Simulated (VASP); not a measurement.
# Sc3GaSn (Pm-3m) in VASP: single point with LDA

Aim: the single point of Sc3GaSn with LDA.

Everything below comes from runs of VASP 6.6.1. Logs are shortened: lines on timing, memory, paths and dates and some standing lists are left out, and cuts for length are marked.

## 1. The cell of the first run

It takes space group Pm-3m (No. 221, cubic). The conventional cell has a = 4.935 Å, b = 4.935 Å, c = 4.935 Å, α = 90.00°, β = 90.00°, γ = 90.00°. Within 4.6 Å of Sn (site symmetry m-3m) lie 12 Sc at 3.49 Å and 8 Ga at 4.27 Å. Within 3.3 Å of Ga (site symmetry m-3m) lie 6 Sc at 2.47 Å. Sc (site symmetry 4/mmm) has 2 Ga at 2.47 Å within 3.3 Å.

## 2. Single point, LDA

Input file INCAR:

```
PREC = Accurate
ENCUT = 500
EDIFF = 1E-6
ISMEAR = 0
SIGMA = 0.05
LREAL = F
LASPH = T
NELM = 120
ALGO = Normal
ISIF = 2
LWAVE = F
LCHARG = T
LELF = T
LVHAR = T
NBANDS = 38
GGA_COMPAT = F
```

Input file KPOINTS:

```
Automatic mesh
0
Gamma
  5 5 5
```

Input file POSCAR:

```
Sc3GaSn
1.0
    4.9345599318      0.0000000000      0.0000000000
    0.0000000000      4.9345599318      0.0000000000
    0.0000000000      0.0000000000      4.9345599318
Sn Ga Sc
1 1 3
Direct
    0.0000000000      0.0000000000      0.0000000000
    0.5000000000      0.5000000000      0.5000000000
    0.5000000000      0.5000000000      0.0000000000
    0.0000000000      0.5000000000      0.5000000000
    0.5000000000      0.0000000000      0.5000000000
```

Potentials or basis: VASP PAW LDA potentials, release 64 (Sn_d, Ga_d, Sc_sv).

Launch:

```bash
$ cat potpaw_LDA.64/Sn_d/POTCAR potpaw_LDA.64/Ga_d/POTCAR potpaw_LDA.64/Sc_sv/POTCAR > POTCAR
$ mpirun -np 1 vasp_std > vasp.out
```

OUTCAR:

```text
PREC = Accurate
   ENCUT = 500
   EDIFF = 1E-6
   ISMEAR = 0
   LREAL = F
   LASPH = T
   NELM = 120
   ISIF = 2

 ion  position               nearest neighbor table
   1  0.000  0.000  0.000-   3 3.49   4 3.49   5 3.49   4 3.49   5 3.49   3 3.49   4 3.49   4 3.49
                             3 3.49   5 3.49   5 3.49   3 3.49
   2  0.500  0.500  0.500-   3 2.47   4 2.47   5 2.47   3 2.47   5 2.47   4 2.47
   3  0.500  0.500  0.000-   2 2.47   2 2.47   1 3.49   1 3.49   1 3.49   1 3.49
   4  0.000  0.500  0.500-   2 2.47   2 2.47   1 3.49   1 3.49   1 3.49   1 3.49
   5  0.500  0.000  0.500-   2 2.47   2 2.47   1 3.49   1 3.49   1 3.49   1 3.49

  LATTYP: Found a simple cubic cell.
 ALAT       =     4.9345599318

  Lattice vectors:

 A1 = (   4.9345599318,   0.0000000000,   0.0000000000)
 A2 = (   0.0000000000,   4.9345599318,   0.0000000000)
 A3 = (   0.0000000000,   0.0000000000,   4.9345599318)

Analysis of symmetry for initial positions (statically):
=====================================================================
 Subroutine PRICEL returns:
 Original cell was already a primitive cell.

 Routine SETGRP: Setting up the symmetry group for a
 simple cubic supercell.

 Subroutine GETGRP returns: Found 48 space group operations
 (whereof 48 operations were pure point group operations)
 out of a pool of 48 trial point group operations.

The static configuration has the point symmetry O_h .

Analysis of symmetry for dynamics (positions and initial velocities):
=====================================================================
 Subroutine PRICEL returns:
 Original cell was already a primitive cell.

 Routine SETGRP: Setting up the symmetry group for a
 simple cubic supercell.

 Subroutine GETGRP returns: Found 48 space group operations
 (whereof 48 operations were pure point group operations)
 out of a pool of 48 trial point group operations.

The dynamic configuration has the point symmetry O_h .

 Subroutine INISYM returns: Found 48 space group operations
 (whereof 48 operations are pure point group operations),
 and found     1 'primitive' translations

----------------------------------------------------------------------------------------

                                     Primitive cell

  volume of cell :     120.1560

  direct lattice vectors                    reciprocal lattice vectors
     4.934559932  0.000000000  0.000000000     0.202652316  0.000000000  0.000000000
     0.000000000  4.934559932  0.000000000     0.000000000  0.202652316  0.000000000
     0.000000000  0.000000000  4.934559932     0.000000000  0.000000000  0.202652316

  length of vectors
     4.934559932  4.934559932  4.934559932     0.202652316  0.202652316  0.202652316

  position of ions in fractional coordinates (direct lattice)
     0.000000000  0.000000000  0.000000000
     0.500000000  0.500000000  0.500000000
     0.500000000  0.500000000  0.000000000
     0.000000000  0.500000000  0.500000000
     0.500000000  0.000000000  0.500000000

  ion indices of the primitive-cell ions
   primitive index   ion index
                 1           1
                 2           2
                 3           3
                 4           4
                 5           5

----------------------------------------------------------------------------------------

 KPOINTS: Automatic mesh

Automatic generation of k-mesh.
 Grid dimensions read from file:
 generate k-points for:    5    5    5

 Generating k-lattice:

  Cartesian coordinates                     Fractional coordinates (reciprocal lattice)
     0.040530463  0.000000000  0.000000000     0.200000000  0.000000000  0.000000000
     0.000000000  0.040530463  0.000000000     0.000000000  0.200000000  0.000000000
     0.000000000  0.000000000  0.040530463     0.000000000  0.000000000  0.200000000

  Length of vectors
     0.040530463  0.040530463  0.040530463

  Shift w.r.t. Gamma in fractional coordinates (k-lattice)
     0.000000000  0.000000000  0.000000000

 Subroutine IBZKPT returns following result:
 ===========================================

 Found     10 irreducible k-points:

 Following reciprocal coordinates:
            Coordinates               Weight
  0.000000  0.000000  0.000000      1.000000
  0.200000  0.000000  0.000000      6.000000
  0.400000  0.000000  0.000000      6.000000
  0.200000  0.200000  0.000000     12.000000
  0.400000  0.200000  0.000000     24.000000
  0.400000  0.400000  0.000000     12.000000
  0.200000  0.200000  0.200000      8.000000
  0.400000  0.200000  0.200000     24.000000
  0.400000  0.400000  0.200000     24.000000
  0.400000  0.400000  0.400000      8.000000
   k-points           NKPTS =     10   k-points in BZ     NKDIM =     10   number of bands    NBANDS=     38
   number of dos      NEDOS =    301   number of ions     NIONS =      5
   total plane-waves  NPLWV =  46656
   dimension x,y,z NGX =    36 NGY =   36 NGZ =   36
   dimension x,y,z NGXF=    72 NGYF=   72 NGZF=   72
   ions per type =               1   1   3
   NGX,Y,Z   is equivalent  to a cutoff of  12.13, 12.13, 12.13 a.u.
   NGXF,Y,Z  is equivalent  to a cutoff of  24.26, 24.26, 24.26 a.u.
 SYSTEM =  unknown system
   PREC   = accura    normal or accurate (medium, high low for compatibility)
   ISTART =      0    job   : 0-new  1-cont  2-samecut
   ICHARG =      2    charge: 1-file 2-atom 10-const
   ISPIN  =      1    spin polarized calculation?
   LNONCOLLINEAR =      F non collinear calculations
   LSORBIT =      F    spin-orbit coupling
   LASPH  =      T    aspherical Exc in radial PAW
   ENCUT  =  500.0 eV  36.75 Ry    6.06 a.u.   9.00  9.00  9.00*2*pi/ulx,y,z
   NELM   =    120;   NELMIN=  2; NELMDL= -5     # of ELM steps
   EDIFF  = 0.1E-05   stopping-criterion for ELM
   LREAL  =      F    real-space projection
   EDIFFG = 0.1E-04   stopping-criterion for IOM
   NSW    =      0    number of steps for IOM
   IBRION =     -1    ionic relax: 0-MD 1-quasi-New 2-CG
   NFREE  =      0    steps in history (QN), initial steepest desc. (CG)
   ISIF   =      2    stress and relaxation
   ISYM   =      2    0-nonsym 1-usesym 2-fastsym
   POTIM  = 0.5000    time-step for ionic-motion
   TEBEG  =    0.0;   TEEND  =   0.0 temperature during run
   PSTRESS=    0.0 pullay stress
   NELECT =      60.0000    total number of electrons
   NUPDOWN=      -1.0000    fix difference up-down
   EMIN   =  10.00;   EMAX   =-10.00  energy-range for DOS
   EFERMI =   0.00;   METHOD = LEGACY
   ISMEAR =     0;   SIGMA  =   0.05  broadening in eV -4-tet -1-fermi 0-gaus
   EFERMI_NEDOS =   21; number of points for ismear=-14 and -15
   IALGO  =     38    algorithm
   IMIX   =      4    mixing-type and parameters
     AMIX     =   0.40;   BMIX     =  1.00
     AMIX_MAG =   1.60;   BMIX_MAG =  1.00
  volume/ion in A,a.u.               =      24.03       162.17
  Fermi-wavevector in a.u.,A,eV,Ry     =   1.298804  2.454383 22.951543  1.686891
  Thomas-Fermi vector in A             =   2.430108
   LORBIT       =      0    0 simple, 1 ext, 2 COOP (PROOUT), +10 PAW based schemes
   GGA     = CA    functional components
   LHFCALC =     F    Hartree Fock is set to
   AEXX    =    0.0000 exact exchange contribution
   IVDW    =     0    specifies the selected vdW correction
   LEPSILON=     F    determine dielectric tensor
   LRPA    =     F    only Hartree local field effects (RPA)
 non-spin polarized calculation
 Gauss-broadening in eV      SIGMA  =   0.05
  energy-cutoff  :      500.00
  volume of cell :      120.16
 maximum number of plane-waves:      3064
 NGX is ok and might be reduce to    36

 number of electron      59.9999992 magnetization

 Free energy of the ion-electron system (eV)
  ---------------------------------------------------
  ext. energy  EPLUGINS =         0.00000000
  ---------------------------------------------------
  free energy    TOTEN  =       -29.54256905 eV

  energy without entropy =      -29.53941721  energy(sigma->0) =      -29.54099313

 E-fermi :   4.4979     XC(G=0): -10.2821

 val. band max:        4.4475179870   @ k =   0.2000   0.0000   0.0000
 cond. band min:       4.5099679030   @ k =   0.2000   0.2000   0.0000
 fundamental gap:      0.0624499160
 Fermi energy:         4.4978835917

 k-point     1 :       0.0000    0.0000    0.0000
  band No.  band energies     occupation
      1     -44.5665      2.00000
      2     -44.5369      2.00000
      3     -44.5369      2.00000
      4     -23.6263      2.00000
      5     -23.6263      2.00000
      6     -23.6263      2.00000
[... 30 lines left out ...]
     37       6.9656      0.00000
     38       7.0449      0.00000

 k-point     2 :       0.2000    0.0000    0.0000
  band No.  band energies     occupation
      1     -44.5640      2.00000
      2     -44.5393      2.00000
      3     -44.5369      2.00000
      4     -23.6187      2.00000
      5     -23.6187      2.00000
      6     -23.6165      2.00000
[... 30 lines left out ...]
     37       6.6747      0.00000
     38       6.9532      0.00000

 k-point     3 :       0.4000    0.0000    0.0000
  band No.  band energies     occupation
      1     -44.5582      2.00000
      2     -44.5449      2.00000
      3     -44.5368      2.00000
      4     -23.6025      2.00000
      5     -23.6025      2.00000
      6     -23.5934      2.00000
[... 30 lines left out ...]
     37       6.3884      0.00000
     38       6.6776      0.00000

 k-point     4 :       0.2000    0.2000    0.0000
  band No.  band energies     occupation
      1     -44.5616      2.00000
      2     -44.5402      2.00000
      3     -44.5382      2.00000
      4     -23.6248      2.00000
      5     -23.6112      2.00000
      6     -23.5997      2.00000
[... 30 lines left out ...]
     37       6.5562      0.00000
     38       6.8986      0.00000

 k-point     5 :       0.4000    0.2000    0.0000
  band No.  band energies     occupation
      1     -44.5562      2.00000
      2     -44.5449      2.00000
      3     -44.5386      2.00000
      4     -23.6169      2.00000
      5     -23.5951      2.00000
      6     -23.5925      2.00000
[... 30 lines left out ...]
     37       6.6248      0.00000
     38       6.6742      0.00000

 k-point     6 :       0.4000    0.4000    0.0000
  band No.  band energies     occupation
      1     -44.5513      2.00000
      2     -44.5455      2.00000
      3     -44.5427      2.00000
      4     -23.6329      2.00000
      5     -23.5875      2.00000
      6     -23.5803      2.00000
[... 30 lines left out ...]
     37       6.6249      0.00000
     38       6.8327      0.00000

 k-point     7 :       0.2000    0.2000    0.2000
  band No.  band energies     occupation
      1     -44.5595      2.00000
      2     -44.5402      2.00000
      3     -44.5402      2.00000
      4     -23.6317      2.00000
      5     -23.6025      2.00000
      6     -23.6025      2.00000
[... 30 lines left out ...]
     37       6.5288      0.00000
     38       6.5453      0.00000

 k-point     8 :       0.4000    0.2000    0.2000
  band No.  band energies     occupation
      1     -44.5546      2.00000
      2     -44.5449      2.00000
      3     -44.5401      2.00000
      4     -23.6248      2.00000
      5     -23.6067      2.00000
      6     -23.6066      2.00000
[... 30 lines left out ...]
     37       6.4879      0.00000
     38       6.5606      0.00000

 k-point     9 :       0.4000    0.4000    0.2000
  band No.  band energies     occupation
      1     -44.5505      2.00000
      2     -44.5454      2.00000
      3     -44.5434      2.00000
      4     -23.6336      2.00000
      5     -23.6193      2.00000
      6     -23.6093      2.00000
[... 30 lines left out ...]
     37       6.6627      0.00000
     38       6.7537      0.00000

 k-point    10 :       0.4000    0.4000    0.4000
  band No.  band energies     occupation
      1     -44.5483      2.00000
      2     -44.5454      2.00000
      3     -44.5454      2.00000
      4     -23.6420      2.00000
      5     -23.6309      2.00000
      6     -23.6309      2.00000
[... 30 lines left out ...]
     37       6.5777      0.00000
     38       6.7515      0.00000

------------------------ aborting loop because EDIFF is reached ----------------------------------------

  FORCE on cell =-STRESS in cart. coord.  units (eV):
  Direction    XX          YY          ZZ          XY          YZ          ZX
  --------------------------------------------------------------------------------------
  -------------------------------------------------------------------------------------
  Total       -0.8091286     -0.8091286     -0.8091286      0.0000000     -0.0000000      0.0000000
  in kB      -10.7890418    -10.7890418    -10.7890418      0.0000000     -0.0000000      0.0000000
  external PRESSURE =     -10.7890418 kB  Pullay stress =       0.0000000 kB

 VOLUME and BASIS-vectors are now :
 -----------------------------------------------------------------------------
  energy-cutoff  :      500.00
  volume of cell :      120.16
      direct lattice vectors                 reciprocal lattice vectors
     4.934559932  0.000000000  0.000000000     0.202652316  0.000000000  0.000000000
     0.000000000  4.934559932  0.000000000     0.000000000  0.202652316  0.000000000
     0.000000000  0.000000000  4.934559932     0.000000000  0.000000000  0.202652316

 POSITION                                       TOTAL-FORCE (eV/Angst)
 -----------------------------------------------------------------------------------
      0.00000      0.00000      0.00000         0.000000      0.000000      0.000000
      2.46728      2.46728      2.46728         0.000000      0.000000      0.000000
      2.46728      2.46728      0.00000         0.000000      0.000000      0.000000
      0.00000      2.46728      2.46728         0.000000      0.000000      0.000000
      2.46728      0.00000      2.46728         0.000000      0.000000      0.000000
 -----------------------------------------------------------------------------------
    total drift:                                0.000000      0.000000      0.000000

  FREE ENERGIE OF THE ION-ELECTRON SYSTEM (eV)
  ---------------------------------------------------
  free  energy   TOTEN  =       -29.5425690450 eV

  energy  without entropy=      -29.5394172091  energy(sigma->0) =      -29.54099313
```

It took 22 s on 1 thread of Intel Xeon 8481C, shared host; peak memory 0.19 GiB.

What came out:

- Free energy: -29.5426 eV
- Pressure: -1.1 GPa
- Band gap on the k mesh: zero (bands 30 and 31 overlap by 0.14 eV)

Caveat: spin-orbit coupling is left out, which moves the levels of the heavy elements.

The gap in the log of VASP goes by the Fermi energy; the results here count the filled bands.